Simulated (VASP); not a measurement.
# MnO (rock salt type) (Fm-3m) in VASP: notebook

MnO (rock salt type) is run at these levels: PBE; tasks: single point.

All numbers are computed with VASP 6.6.1; they aren't measurements. Logs are shortened: lines on timing, memory, paths and dates and some standing lists are left out, and cuts for length are marked.

## (1) The cell of the first run

Symmetry: Fm-3m, No. 225, cubic system. The conventional cell has a = 4.159 Å, b = 4.159 Å, c = 4.159 Å, α = 90.00°, β = 90.00°, γ = 90.00°. Within 2.8 Å of Mn (site symmetry m-3m) lie 6 O at 2.08 Å. Within 2.8 Å of O (site symmetry m-3m) lie 6 Mn at 2.08 Å.

## (2) Single point, PBE

Contents of INCAR:

```
PREC = Accurate
ENCUT = 520
EDIFF = 1E-6
ISMEAR = -1
SIGMA = 0.06122561905347299
LREAL = F
LASPH = T
NELM = 100
ALGO = Normal
ISIF = 2
LWAVE = F
LCHARG = F
GGA = PE
NBANDS = 16
```

Contents of KPOINTS:

```
regular mesh
0
Gamma
  23 23 23
```

Contents of POSCAR:

```
MnO
1.0
    0.0000000000      2.0794789095      2.0794789095
    2.0794789095      0.0000000000      2.0794789095
    2.0794789095      2.0794789095      0.0000000000
Mn O
1 1
Direct
    0.0000000000      0.0000000000      0.0000000000
    0.5000000000      0.5000000000      0.5000000000
```

Potentials or basis: VASP PAW PBE potentials, release 64 (Mn_pv, O).

Command:

```sh
cat potpaw_PBE.64/Mn_pv/POTCAR potpaw_PBE.64/O/POTCAR > POTCAR
mpirun -np 1 vasp_std > vasp.out
```

OUTCAR:

```text
PREC = Accurate
   ENCUT = 520
   EDIFF = 1E-6
   ISMEAR = -1
   LREAL = F
   LASPH = T
   NELM = 100
   ISIF = 2
   GGA = PE

 ion  position               nearest neighbor table
   1  0.000  0.000  0.000-   2 2.08   2 2.08   2 2.08   2 2.08   2 2.08   2 2.08
   2  0.500  0.500  0.500-   1 2.08   1 2.08   1 2.08   1 2.08   1 2.08   1 2.08

  LATTYP: Found a face centered cubic cell.
 ALAT       =     4.1589578190

  Lattice vectors:

 A1 = (   0.0000000000,   2.0794789095,   2.0794789095)
 A2 = (   2.0794789095,   0.0000000000,   2.0794789095)
 A3 = (   2.0794789095,   2.0794789095,   0.0000000000)

Analysis of symmetry for initial positions (statically):
=====================================================================
 Subroutine PRICEL returns:
 Original cell was already a primitive cell.

 Routine SETGRP: Setting up the symmetry group for a
 face centered cubic supercell.

 Subroutine GETGRP returns: Found 48 space group operations
 (whereof 48 operations were pure point group operations)
 out of a pool of 48 trial point group operations.

The static configuration has the point symmetry O_h .

Analysis of symmetry for dynamics (positions and initial velocities):
=====================================================================
 Subroutine PRICEL returns:
 Original cell was already a primitive cell.

 Routine SETGRP: Setting up the symmetry group for a
 face centered cubic supercell.

 Subroutine GETGRP returns: Found 48 space group operations
 (whereof 48 operations were pure point group operations)
 out of a pool of 48 trial point group operations.

The dynamic configuration has the point symmetry O_h .

 Subroutine INISYM returns: Found 48 space group operations
 (whereof 48 operations are pure point group operations),
 and found     1 'primitive' translations

----------------------------------------------------------------------------------------

                                     Primitive cell

  volume of cell :      17.9843

  direct lattice vectors                    reciprocal lattice vectors
     0.000000000  2.079478910  2.079478910    -0.240444853  0.240444853  0.240444853
     2.079478910  0.000000000  2.079478910     0.240444853 -0.240444853  0.240444853
     2.079478910  2.079478910  0.000000000     0.240444853  0.240444853 -0.240444853

  length of vectors
     2.940827276  2.940827276  2.940827276     0.416462701  0.416462701  0.416462701
[... 79 lines left out ...]
   ENCUT  =  520.0 eV  38.22 Ry    6.18 a.u.   5.47  5.47  5.47*2*pi/ulx,y,z
   NELM   =    100;   NELMIN=  2; NELMDL= -5     # of ELM steps
   EDIFF  = 0.1E-05   stopping-criterion for ELM
   LREAL  =      F    real-space projection
   EDIFFG = 0.1E-04   stopping-criterion for IOM
   NSW    =      0    number of steps for IOM
   IBRION =     -1    ionic relax: 0-MD 1-quasi-New 2-CG
   NFREE  =      0    steps in history (QN), initial steepest desc. (CG)
   ISIF   =      2    stress and relaxation
   ISYM   =      2    0-nonsym 1-usesym 2-fastsym
   POTIM  = 0.5000    time-step for ionic-motion
   TEBEG  =    0.0;   TEEND  =   0.0 temperature during run
   PSTRESS=    0.0 pullay stress
   NELECT =      19.0000    total number of electrons
   NUPDOWN=      -1.0000    fix difference up-down
   EMIN   =  10.00;   EMAX   =-10.00  energy-range for DOS
   EFERMI =   0.00;   METHOD = LEGACY
   ISMEAR =    -1;   SIGMA  =   0.06  broadening in eV -4-tet -1-fermi 0-gaus
   EFERMI_NEDOS =   21; number of points for ismear=-14 and -15
   IALGO  =     38    algorithm
   IMIX   =      4    mixing-type and parameters
     AMIX     =   0.40;   BMIX     =  1.00
     AMIX_MAG =   1.60;   BMIX_MAG =  1.00
  volume/ion in A,a.u.               =       8.99        60.68
  Fermi-wavevector in a.u.,A,eV,Ry     =   1.667355  3.150845 37.825203  2.780074
  Thomas-Fermi vector in A             =   2.753392
   LORBIT       =      0    0 simple, 1 ext, 2 COOP (PROOUT), +10 PAW based schemes
   GGA     = PE    functional components
   LHFCALC =     F    Hartree Fock is set to
   AEXX    =    0.0000 exact exchange contribution
   IVDW    =     0    specifies the selected vdW correction
   LEPSILON=     F    determine dielectric tensor
   LRPA    =     F    only Hartree local field effects (RPA)
 non-spin polarized calculation
  energy-cutoff  :      520.00
  volume of cell :       17.98
 maximum number of plane-waves:       531
 NGX is ok and might be reduce to    24
   NGX = 11   NGY = 11   NGZ = 11

 number of electron      19.0000013 magnetization

 Free energy of the ion-electron system (eV)
  ---------------------------------------------------
  ext. energy  EPLUGINS =         0.00000000
  ---------------------------------------------------
  free energy    TOTEN  =       -14.86323324 eV

  energy without entropy =      -14.79413133  energy(sigma->0) =      -14.82868229

 E-fermi :   9.7288     XC(G=0): -13.1753

 val. band max:        9.7286969430   @ k =   0.4348   0.2609   0.0000
 cond. band min:       9.7292255742   @ k =  -0.4783   0.4348   0.0435
 fundamental gap:      0.0005286312
 Fermi energy:         9.7288385445

 k-point     1 :       0.0000    0.0000    0.0000
  band No.  band energies     occupation
      1     -38.5103      2.00000
      2     -38.5103      2.00000
      3     -38.5103      2.00000
      4     -12.1720      2.00000
      5       5.1178      2.00000
      6       5.1178      2.00000
[... 433 lines left out ...]
      3     -38.5290      2.00000
      4     -10.7676      2.00000
      5       0.3125      2.00000
      6       2.8676      2.00000
[... 8 lines left out ...]
     15      23.8950      0.00000
     16      24.1209      0.00000

 [... further k-points ...]

------------------------ aborting loop because EDIFF is reached ----------------------------------------

  FORCE on cell =-STRESS in cart. coord.  units (eV):
  Direction    XX          YY          ZZ          XY          YZ          ZX
  --------------------------------------------------------------------------------------
  -------------------------------------------------------------------------------------
  Total       -0.9012152     -0.9012152     -0.9012152      0.0000000     -0.0000000      0.0000000
  in kB      -80.2870582    -80.2870582    -80.2870582      0.0000000     -0.0000000      0.0000000
  external PRESSURE =     -80.2870582 kB  Pullay stress =       0.0000000 kB

 VOLUME and BASIS-vectors are now :
 -----------------------------------------------------------------------------
  energy-cutoff  :      520.00
  volume of cell :       17.98
      direct lattice vectors                 reciprocal lattice vectors
     0.000000000  2.079478910  2.079478910    -0.240444853  0.240444853  0.240444853
     2.079478910  0.000000000  2.079478910     0.240444853 -0.240444853  0.240444853
     2.079478910  2.079478910  0.000000000     0.240444853  0.240444853 -0.240444853

 POSITION                                       TOTAL-FORCE (eV/Angst)
 -----------------------------------------------------------------------------------
      0.00000      0.00000      0.00000         0.000000     -0.000000     -0.000000
      2.07948      2.07948      2.07948         0.000000      0.000000      0.000000
 -----------------------------------------------------------------------------------
    total drift:                                0.000000     -0.000000     -0.000000

  FREE ENERGIE OF THE ION-ELECTRON SYSTEM (eV)
  ---------------------------------------------------
  free  energy   TOTEN  =       -14.8632332444 eV

  energy  without entropy=      -14.7941313346  energy(sigma->0) =      -14.82868229
```

Wall time 2.7 min (1 thread of Intel Xeon 8259CL, shared host); peak memory 0.23 GiB.

Results:

```
Free energy            : -14.8632 eV
Pressure               : -8.0 GPa
Band gap on the k mesh : zero (an odd number of electrons rules out a gap without spin polarisation)
```

Caveat: the cell stands under tension; an odd number of electrons without spin polarisation forces a metal; a magnetic or distorted state may lie lower; the run has no spin polarisation; semilocal functionals often make such compounds metallic where correlation or magnetic order opens a gap, which also shifts bond lengths. Spin polarisation is off, so any magnetic state and its effect on volume and gap are missing.

## (3) Single point, PBE

This run uses another cell than the first one, of 9.17 Å³/atom.

Contents of INCAR:

```
SYSTEM = MnO
PREC = Accurate
ENCUT = 520
EDIFF = 1E-6
ISMEAR = -1
SIGMA = 0.06122561905347299
LREAL = .FALSE.
LASPH = .TRUE.
NELM = 60
ALGO = Normal
ISIF = 2
LWAVE = .FALSE.
LCHARG = .FALSE.
GGA = PE
NBANDS = 16
```

Contents of KPOINTS:

```
Automatic mesh
0
G
  23 23 23
  0 0 0
```

Contents of POSCAR:

```
MnO
1.0
    0.0000000000      2.0927243553      2.0927243553
    2.0927243553      0.0000000000      2.0927243553
    2.0927243553      2.0927243553      0.0000000000
Mn O
1 1
Direct
    0.0000000000      0.0000000000      0.0000000000
    0.5000000000      0.5000000000      0.5000000000
```

Potentials or basis: VASP PAW PBE potentials, release 64 (Mn_pv, O).

Command:

```sh
cat potpaw_PBE.64/Mn_pv/POTCAR potpaw_PBE.64/O/POTCAR > POTCAR
mpirun -np 1 vasp_std > vasp.out
```

It took 2.4 min on 1 thread of Intel Xeon 8259CL, shared host; peak memory 0.23 GiB.

Results (log left out):

| Property | Result |
| --- | --- |
| Free energy | -14.8423 eV |
| Pressure | -11.8 GPa |
| Band gap on the k mesh | zero (an odd number of electrons rules out a gap without spin polarisation) |

Levels at points of the mesh, in eV from the Fermi level:
```csv
k point,band 6,band 7,band 8,band 9,band 10,band 11,band 12,band 13,band 14,band 15
"(0.00, 0.00, 0.00)",-4.52,-4.52,-1.57,-1.57,-1.57,-0.84,-0.84,1.28,15.36,18.97
```

Caveat: the cell stands under tension; an odd number of electrons without spin polarisation forces a metal; a magnetic or distorted state may lie lower; the run has no spin polarisation; semilocal functionals often make such compounds metallic where correlation or magnetic order opens a gap, which also shifts bond lengths. Spin polarisation is off, so any magnetic state and its effect on volume and gap are missing.
